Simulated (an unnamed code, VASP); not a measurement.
# KScS2 in VASP and in the unnamed code

```xyz
8
Lattice="3.9718 0.0000 0.0000 0.0000 3.9718 0.0000 0.0000 0.0000 11.6779" Properties=species:S:1:pos:R:3 pbc="T T T"
K     1.9859    0.0000   10.4121
K     0.0000    1.9859    1.2659
S     1.9859    0.0000    2.0688
S     0.0000    1.9859    4.6464
S     1.9859    0.0000    7.0315
S     0.0000    1.9859    9.6091
Sc    1.9859    0.0000    4.3779
Sc    0.0000    1.9859    7.3000
```

Alike in both runs: task single point; functional r2SCAN; dispersion rVV10; k mesh 8 × 8 × 4; occupations fermi-dirac, width 0.03 eV; no spin polarisation.

```csv
,VASP,unnamed code
version,VASP 6.6.1,unnamed code
potentials or method,"VASP PAW PBE potentials, release 64 (K_sv, S, Sc_sv)","plane waves, PAW"
plane-wave cutoff (eV),520,500
valence electrons in the cell,64,64
```

|  | VASP | unnamed code | unnamed code less VASP |
| --- | --- | --- | --- |
| pressure (GPa) | 0.2 | 0.0 | -0.24 |
| rms of the force components (eV/Å) | 0.022 | 0.003 | -0.0186 |

VASP's potentials were made for PBE, not for r2SCAN.

How long it took:

|  | VASP | unnamed code |
| --- | --- | --- |
| wall time | not given | 14 s |
| run on | 1 core | 4 threads |
| processor | Intel Xeon 8259CL | Arm Neoverse V2 |
| launch command | `mpirun -np 1 vasp_std > vasp.out` | `dft run input.yaml --threads 4 --pin off --max-ram 4608MiB --backend cpu --events-out ev --progress --plain --runs-dir out` |

Each run was timed once on a host shared with other jobs, which can slow it. A run may also have computed things that aren't shown. The unnamed code was a development build.
